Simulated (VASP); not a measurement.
# Re (P6_3/mmc) in VASP: notebook

The runs below take Re through single point, with PBE.

Everything below comes from runs of VASP 6.6.1. Logs are shortened: lines on timing, memory, paths and dates and some standing lists are left out, and cuts for length are marked.

## 1. The cell of the first run

The structure is hexagonal, space group P6_3/mmc (No. 194). Conventional cell: a = 2.729 Å, b = 2.729 Å, c = 3.946 Å, α = 90.00°, β = 90.00°, γ = 120.00°. Re (site symmetry -6m2) has 12 Re at 2.52 to 2.73 Å within 3.3 Å.

## 2. Single point, PBE

INCAR

```
  PREC = Accurate
  ENCUT = 520
  EDIFF = 1E-6
  ISMEAR = 0
  SIGMA = 0.15
  LREAL = F
  LASPH = T
  NELM = 60
  ALGO = Normal
  ISIF = 2
  LWAVE = F
  LCHARG = F
  GGA = PE
  NBANDS = 14
```

KPOINTS

```
Automatic mesh
0
Gamma
  18 18 10
```

POSCAR

```
Re
1.0
    2.7286000000      0.0000000000      0.0000000000
   -1.3643000000      2.3630369168      0.0000000000
    0.0000000000      0.0000000000      3.9461000000
Re
2
Direct
    0.3333333333      0.6666666667      0.2500000000
    0.6666666667      0.3333333333      0.7500000000
```

Potentials or basis: VASP PAW PBE potentials, release 64 (Re).

Started as:

```bash
$ cat potpaw_PBE.64/Re/POTCAR > POTCAR
$ mpirun -np 1 vasp_std > vasp.out
```

OUTCAR:

```text
PREC = Accurate
   ENCUT = 520
   EDIFF = 1E-6
   ISMEAR = 0
   LREAL = F
   LASPH = T
   NELM = 60
   ISIF = 2
   GGA = PE

 ion  position               nearest neighbor table
   1  0.333  0.667  0.250-   2 2.52   2 2.52   2 2.52   2 2.52   2 2.52   2 2.52
   2  0.667  0.333  0.750-   1 2.52   1 2.52   1 2.52   1 2.52   1 2.52   1 2.52

  LATTYP: Found a hexagonal cell.
 ALAT       =     2.7286000000
 C/A-ratio  =     1.4461995162

  Lattice vectors:

 A1 = (   2.7286000000,   0.0000000000,   0.0000000000)
 A2 = (  -1.3643000000,   2.3630369168,   0.0000000000)
 A3 = (   0.0000000000,   0.0000000000,   3.9461000000)

Analysis of symmetry for initial positions (statically):
=====================================================================
 Subroutine PRICEL returns:
 Original cell was already a primitive cell.

 Routine SETGRP: Setting up the symmetry group for a
 hexagonal supercell.

 Subroutine GETGRP returns: Found 24 space group operations
 (whereof 12 operations were pure point group operations)
 out of a pool of 24 trial point group operations.

The static configuration has the point symmetry D_3d.
 The point group associated with its full space group is D_6h.

Analysis of symmetry for dynamics (positions and initial velocities):
=====================================================================
 Subroutine PRICEL returns:
 Original cell was already a primitive cell.

 Routine SETGRP: Setting up the symmetry group for a
 hexagonal supercell.

 Subroutine GETGRP returns: Found 24 space group operations
 (whereof 12 operations were pure point group operations)
 out of a pool of 24 trial point group operations.

The dynamic configuration has the point symmetry D_3d.
 The point group associated with its full space group is D_6h.

 Subroutine INISYM returns: Found 24 space group operations
 (whereof 12 operations are pure point group operations),
 and found     1 'primitive' translations

----------------------------------------------------------------------------------------

                                     Primitive cell

  volume of cell :      25.4436

  direct lattice vectors                    reciprocal lattice vectors
     2.728600000  0.000000000  0.000000000     0.366488309  0.211592124  0.000000000
    -1.364300000  2.363036917  0.000000000     0.000000000  0.423184248  0.000000000
     0.000000000  0.000000000  3.946100000     0.000000000  0.000000000  0.253414764

  length of vectors
     2.728600000  2.728600000  3.946100000     0.423184248  0.423184248  0.253414764

  position of ions in fractional coordinates (direct lattice)
     0.333333333  0.666666667  0.250000000
     0.666666667  0.333333333  0.750000000

  ion indices of the primitive-cell ions
   primitive index   ion index
                 1           1
                 2           2

----------------------------------------------------------------------------------------

 KPOINTS: Automatic mesh

Automatic generation of k-mesh.
 Grid dimensions read from file:
 generate k-points for:   18   18   10

 Generating k-lattice:

  Cartesian coordinates                     Fractional coordinates (reciprocal lattice)
     0.020360462  0.011755118  0.000000000     0.055555556  0.000000000  0.000000000
     0.000000000  0.023510236  0.000000000     0.000000000  0.055555556  0.000000000
     0.000000000  0.000000000  0.025341476     0.000000000  0.000000000  0.100000000

  Length of vectors
     0.023510236  0.023510236  0.025341476

  Shift w.r.t. Gamma in fractional coordinates (k-lattice)
     0.000000000  0.000000000  0.000000000

 Subroutine IBZKPT returns following result:
 ===========================================

 Found    222 irreducible k-points:

 Following reciprocal coordinates:
            Coordinates               Weight
  0.000000  0.000000  0.000000      1.000000
  0.055556 -0.000000  0.000000      6.000000
  0.111111 -0.000000  0.000000      6.000000
  0.166667 -0.000000  0.000000      6.000000
  0.222222 -0.000000  0.000000      6.000000
  0.277778  0.000000  0.000000      6.000000
[... 16 lines left out ...]
  0.333333  0.111111  0.000000     12.000000
  0.388889  0.111111  0.000000     12.000000
 [... further k-points ...]
   k-points           NKPTS =    222   k-points in BZ     NKDIM =    222   number of bands    NBANDS=     14
   number of dos      NEDOS =    301   number of ions     NIONS =      2
   total plane-waves  NPLWV =  12000
   dimension x,y,z NGX =    20 NGY =   20 NGZ =   30
   dimension x,y,z NGXF=    40 NGYF=   40 NGZF=   60
   ions per type =               2
   NGX,Y,Z   is equivalent  to a cutoff of  12.19, 12.19, 12.64 a.u.
   NGXF,Y,Z  is equivalent  to a cutoff of  24.37, 24.37, 25.28 a.u.
 SYSTEM =  unknown system
   PREC   = accura    normal or accurate (medium, high low for compatibility)
   ISTART =      0    job   : 0-new  1-cont  2-samecut
   ICHARG =      2    charge: 1-file 2-atom 10-const
   ISPIN  =      1    spin polarized calculation?
   LNONCOLLINEAR =      F non collinear calculations
   LSORBIT =      F    spin-orbit coupling
   LASPH  =      T    aspherical Exc in radial PAW
   ENCUT  =  520.0 eV  38.22 Ry    6.18 a.u.   5.07  5.07  7.34*2*pi/ulx,y,z
   NELM   =     60;   NELMIN=  2; NELMDL= -5     # of ELM steps
   EDIFF  = 0.1E-05   stopping-criterion for ELM
   LREAL  =      F    real-space projection
   EDIFFG = 0.1E-04   stopping-criterion for IOM
   NSW    =      0    number of steps for IOM
   IBRION =     -1    ionic relax: 0-MD 1-quasi-New 2-CG
   NFREE  =      0    steps in history (QN), initial steepest desc. (CG)
   ISIF   =      2    stress and relaxation
   ISYM   =      2    0-nonsym 1-usesym 2-fastsym
   POTIM  = 0.5000    time-step for ionic-motion
   TEBEG  =    0.0;   TEEND  =   0.0 temperature during run
   PSTRESS=    0.0 pullay stress
   NELECT =      14.0000    total number of electrons
   NUPDOWN=      -1.0000    fix difference up-down
   EMIN   =  10.00;   EMAX   =-10.00  energy-range for DOS
   EFERMI =   0.00;   METHOD = LEGACY
   ISMEAR =     0;   SIGMA  =   0.15  broadening in eV -4-tet -1-fermi 0-gaus
   EFERMI_NEDOS =   21; number of points for ismear=-14 and -15
   IALGO  =     38    algorithm
   IMIX   =      4    mixing-type and parameters
     AMIX     =   0.40;   BMIX     =  1.00
     AMIX_MAG =   1.60;   BMIX_MAG =  1.00
  volume/ion in A,a.u.               =      12.72        85.85
  Fermi-wavevector in a.u.,A,eV,Ry     =   1.341502  2.535071 24.485423  1.799628
  Thomas-Fermi vector in A             =   2.469731
   LORBIT       =      0    0 simple, 1 ext, 2 COOP (PROOUT), +10 PAW based schemes
   GGA     = PE    functional components
   LHFCALC =     F    Hartree Fock is set to
   AEXX    =    0.0000 exact exchange contribution
   IVDW    =     0    specifies the selected vdW correction
   LEPSILON=     F    determine dielectric tensor
   LRPA    =     F    only Hartree local field effects (RPA)
 non-spin polarized calculation
 Gauss-broadening in eV      SIGMA  =   0.15
  energy-cutoff  :      520.00
  volume of cell :       25.44
 maximum number of plane-waves:       699
   NGX = 11   NGY = 11   NGZ = 15

 number of electron      14.0000000 magnetization

 Free energy of the ion-electron system (eV)
  ---------------------------------------------------
  ext. energy  EPLUGINS =         0.00000000
  ---------------------------------------------------
  free energy    TOTEN  =       -23.41886573 eV

  energy without entropy =      -23.39568651  energy(sigma->0) =      -23.40727612

 E-fermi :   9.8710     XC(G=0): -14.5267

 val. band max:        9.8534983516   @ k =   0.1667   0.0556   0.0000
 cond. band min:       9.8718997512   @ k =   0.1667  -0.0000   0.2000
 fundamental gap:      0.0184013996
 Fermi energy:         9.8710471914

 k-point     1 :       0.0000    0.0000    0.0000
  band No.  band energies     occupation
      1      -1.0429      2.00000
      2       1.9619      2.00000
      3       7.4696      2.00000
      4       7.4696      2.00000
      5       8.7781      2.00000
      6       8.7781      2.00000
      7       8.9587      2.00000
      8       8.9587      2.00000
      9       9.4078      1.99999
     10      12.3898      0.00000
     11      13.7705      0.00000
     12      13.7705      0.00000
     13      22.7843      0.00000
     14      23.6659      0.00000

 k-point     2 :       0.0556   -0.0000    0.0000
  band No.  band energies     occupation
      1      -0.9027      2.00000
      2       2.0763      2.00000
      3       7.2089      2.00000
      4       7.5947      2.00000
      5       8.6374      2.00000
      6       8.6633      2.00000
      7       8.8731      2.00000
      8       9.0749      2.00000
      9       9.6294      1.97730
     10      11.5221      0.00000
     11      13.8884      0.00000
     12      14.8599      0.00000
     13      22.8910      0.00000
     14      23.9682      0.00000

 k-point     3 :       0.1111   -0.0000    0.0000
  band No.  band energies     occupation
      1      -0.4950      2.00000
      2       2.3942      2.00000
      3       6.6544      2.00000
      4       7.9659      2.00000
      5       8.1524      2.00000
      6       8.3610      2.00000
      7       8.6554      2.00000
      8       9.4186      1.99998
      9      10.1111      0.02364
     10      10.5684      0.00000
     11      14.1973      0.00000
     12      16.5431      0.00000
     13      23.1211      0.00000
     14      24.8301      0.00000
[... 324 lines left out ...]
 k-point    23 :       0.3333    0.1111    0.0000
  band No.  band energies     occupation
      1       3.0130      2.00000
      2       3.3016      2.00000
      3       3.9663      2.00000
      4       6.2843      2.00000
      5       6.6878      2.00000
      6       9.2220      2.00000
      7       9.3739      2.00000
      8      13.0910      0.00000
      9      13.1137      0.00000
     10      14.8592      0.00000
     11      15.8386      0.00000
     12      20.4861      0.00000
     13      22.6424      0.00000
     14      22.7625      0.00000

 k-point    24 :       0.3889    0.1111    0.0000
  band No.  band energies     occupation
      1       2.8728      2.00000
      2       3.4352      2.00000
      3       3.6485      2.00000
      4       6.5841      2.00000
      5       6.8635      2.00000
      6       9.1402      2.00000
      7       9.8747      0.97258
      8      13.7521      0.00000
      9      13.9607      0.00000
     10      15.9528      0.00000
     11      15.9530      0.00000
     12      18.8057      0.00000
     13      21.5295      0.00000
     14      22.4154      0.00000

 [... further k-points ...]

------------------------ aborting loop because EDIFF is reached ----------------------------------------

  FORCE on cell =-STRESS in cart. coord.  units (eV):
  Direction    XX          YY          ZZ          XY          YZ          ZX
  --------------------------------------------------------------------------------------
  -------------------------------------------------------------------------------------
  Total       10.9242630     10.9242630     21.3123151      0.0000000     -0.0000000      0.0000000
  in kB      687.8983392    687.8983393   1342.0316011      0.0000000     -0.0000000      0.0000000
  external PRESSURE =     905.9427599 kB  Pullay stress =       0.0000000 kB

 VOLUME and BASIS-vectors are now :
 -----------------------------------------------------------------------------
  energy-cutoff  :      520.00
  volume of cell :       25.44
      direct lattice vectors                 reciprocal lattice vectors
     2.728600000  0.000000000  0.000000000     0.366488309  0.211592124  0.000000000
    -1.364300000  2.363036917  0.000000000     0.000000000  0.423184248  0.000000000
     0.000000000  0.000000000  3.946100000     0.000000000  0.000000000  0.253414764

 POSITION                                       TOTAL-FORCE (eV/Angst)
 -----------------------------------------------------------------------------------
     -0.00000      1.57536      0.98652         0.000000      0.000000      0.000000
      1.36430      0.78768      2.95958        -0.000000     -0.000000      0.000000
 -----------------------------------------------------------------------------------
    total drift:                               -0.000000      0.000000     -0.000000

  FREE ENERGIE OF THE ION-ELECTRON SYSTEM (eV)
  ---------------------------------------------------
  free  energy   TOTEN  =       -23.4188657258 eV

  energy  without entropy=      -23.3956865131  energy(sigma->0) =      -23.40727612
```

Wall time 55 s (1 thread of Intel Xeon 8481C, shared host); peak memory 0.19 GiB.

Results:

```yaml
Free_energy: -23.4189 eV
Pressure: 90.6 GPa
Band_gap_on_the_k_mesh: zero (bands 7 and 8 overlap by 4.02 eV)
```

Stress tensor (GPa, compression positive):
```
 68.79   0.00   0.00
  0.00  68.79   0.00
  0.00   0.00 134.20
```

Levels at points of the mesh, in eV from the Fermi level:
```tsv
k point	band 4	band 5	band 6	band 7	band 8	band 9	band 10	band 11
(0.00, 0.00, 0.00)	-2.40	-1.09	-1.09	-0.91	-0.91	-0.46	2.52	3.90
(0.50, 0.00, 0.00)	-3.54	-2.25	-0.52	0.23	3.66	4.80	6.23	6.95
(0.00, 0.00, 0.50)	-2.94	-2.94	-2.94	-2.05	-2.05	3.33	3.33	3.33
(0.50, 0.00, 0.50)	-4.54	-0.22	-0.22	1.20	1.20	4.37	4.37	5.59
```

Caveat: the stress differs along the axes, from 69 to 134 GPa; spin-orbit coupling is left out, which moves the levels of the heavy elements.

## 3. Single point, PBE

This run uses another cell than the first one, of 13.16 Å³/atom.

INCAR

```
SYSTEM = Re
  PREC = Accurate
  ENCUT = 520
  EDIFF = 1E-6
  ISMEAR = 0
  SIGMA = 0.15
  LREAL = .False.
  LASPH = .True.
  NELM = 100
  ALGO = Normal
  ISIF = 2
  LWAVE = .False.
  LCHARG = .False.
  GGA = PE
  NBANDS = 14
```

KPOINTS

```
Automatic mesh
0
Gamma
  18 18 10
  0 0 0
```

POSCAR

```
Re
1.0
    2.7748241524      0.0000000000      0.0000000000
   -1.3874120762      2.4030682070      0.0000000000
    0.0000000000      0.0000000000      3.9461000000
Re
2
Direct
    0.3333333333      0.6666666667      0.2500000000
    0.6666666667      0.3333333333      0.7500000000
```

Potentials or basis: VASP PAW PBE potentials, release 64 (Re).

Started as:

```bash
$ cat potpaw_PBE.64/Re/POTCAR > POTCAR
$ mpirun -np 1 vasp_std > vasp.out
```

It took 49 s on 1 thread of Intel Xeon 8481C, shared host; peak memory 0.2 GiB.

It converged, with:

| Property | Result |
| --- | --- |
| Free energy | -23.7328 eV |
| Pressure | 69.2 GPa |
| Band gap on the k mesh | zero (bands 7 and 8 overlap by 3.69 eV) |

Stress tensor (GPa, compression positive):
```
 47.44   0.00   0.00
  0.00  47.44   0.00
  0.00   0.00 112.81
```

Levels at points of the mesh, in eV from the Fermi level:
| k point | band 4 | band 5 | band 6 | band 7 | band 8 | band 9 | band 10 | band 11 |
| --- | --- | --- | --- | --- | --- | --- | --- | --- |
| (0.00, 0.00, 0.00) | -2.35 | -1.23 | -1.23 | -0.87 | -0.87 | -0.22 | 2.56 | 3.71 |
| (0.50, 0.00, 0.00) | -3.53 | -2.36 | -0.41 | 0.32 | 3.28 | 4.44 | 6.01 | 6.46 |
| (0.00, 0.00, 0.50) | -2.94 | -2.94 | -2.94 | -1.89 | -1.89 | 3.21 | 3.21 | 3.21 |
| (0.50, 0.00, 0.50) | -4.26 | -0.32 | -0.32 | 1.05 | 1.05 | 4.01 | 4.01 | 5.22 |

Caveat: the stress differs along the axes, from 47 to 113 GPa; spin-orbit coupling is left out, which moves the levels of the heavy elements.

## 4. Single point, PBE

This run uses another cell than the first one, of 13.49 Å³/atom.

INCAR

```
PREC = Accurate ; ENCUT = 520
EDIFF = 1E-6 ; ISMEAR = 0
SIGMA = 0.15 ; LREAL = F
LASPH = T ; NELM = 60
ALGO = Fast ; ISIF = 2
LWAVE = F ; LCHARG = F
GGA = PE ; NBANDS = 14
```

KPOINTS

```
Automatic mesh
0
Gamma
  18 18 10
```

POSCAR

```
Re
1.0
    2.6361000000      0.0000000000      0.0000000000
   -1.3180500000      2.2829295669      0.0000000000
    0.0000000000      0.0000000000      4.4842238099
Re
2
Direct
    0.3333333333      0.6666666667      0.2500000000
    0.6666666667      0.3333333333      0.7500000000
```

Started as:

```bash
$ cat potpaw_PBE.64/Re/POTCAR > POTCAR
$ mpirun -np 1 vasp_std > vasp.out
```

It took 82 s on 1 thread of Intel Xeon 8481C, shared host; peak memory 0.2 GiB.

Results (log left out):

```yaml
Free_energy: -24.3731 eV
Pressure: 48.6 GPa
Band_gap_on_the_k_mesh: zero (bands 7 and 8 overlap by 3.55 eV)
```

Stress tensor (GPa, compression positive):
```
60.05  0.00  0.00
 0.00 60.05  0.00
 0.00  0.00 25.67
```

Levels at points of the mesh, in eV from the Fermi level:
| k point | band 4 | band 5 | band 6 | band 7 | band 8 | band 9 | band 10 | band 11 |
| --- | --- | --- | --- | --- | --- | --- | --- | --- |
| (0.00, 0.00, 0.00) | -1.82 | -1.82 | -1.02 | -1.02 | 0.14 | 0.65 | 0.65 | 3.75 |
| (0.50, 0.00, 0.00) | -2.06 | -1.84 | -1.60 | -1.12 | 4.55 | 4.95 | 5.43 | 6.85 |
| (0.00, 0.00, 0.50) | -3.08 | -1.84 | -1.84 | -1.84 | -1.84 | 2.81 | 2.81 | 2.81 |
| (0.50, 0.00, 0.50) | -4.97 | 0.57 | 0.57 | 1.09 | 1.09 | 5.21 | 5.21 | 5.22 |

Caveat: the stress differs along the axes, from 26 to 60 GPa; spin-orbit coupling is left out, which moves the levels of the heavy elements.

## 5. Summary

| cell | gap on the mesh (eV) | pressure (GPa) |
| --- | --- | --- |
| a = 2.729, b = 2.729, c = 3.946 Å, angles 90.0, 90.0, 120.0°, 2 atoms | none | 90.6 |
| a = 2.775, b = 2.775, c = 3.946 Å, angles 90.0, 90.0, 120.0°, 2 atoms | none | 69.2 |
| a = 2.636, b = 2.636, c = 4.484 Å, angles 90.0, 90.0, 120.0°, 2 atoms | none | 48.6 |

Alike in all rows: task single point; level PBE; potentials or basis VASP PAW PBE potentials, release 64 (Re); no spin polarisation; k mesh 18 × 18 × 10; cutoff (eV) 520; smearing gaussian 0.15 eV.

Caveats: spin-orbit coupling is left out, which moves the levels of the heavy elements; the stress differs along the axes, from 69 to 134 GPa (at least some runs); the stress differs along the axes, from 47 to 113 GPa (at least some runs); the stress differs along the axes, from 26 to 60 GPa (at least some runs).

Absolute energies hang on the potentials; compare differences alone.

The gap in the log of VASP goes by the Fermi energy; the results here count the filled bands.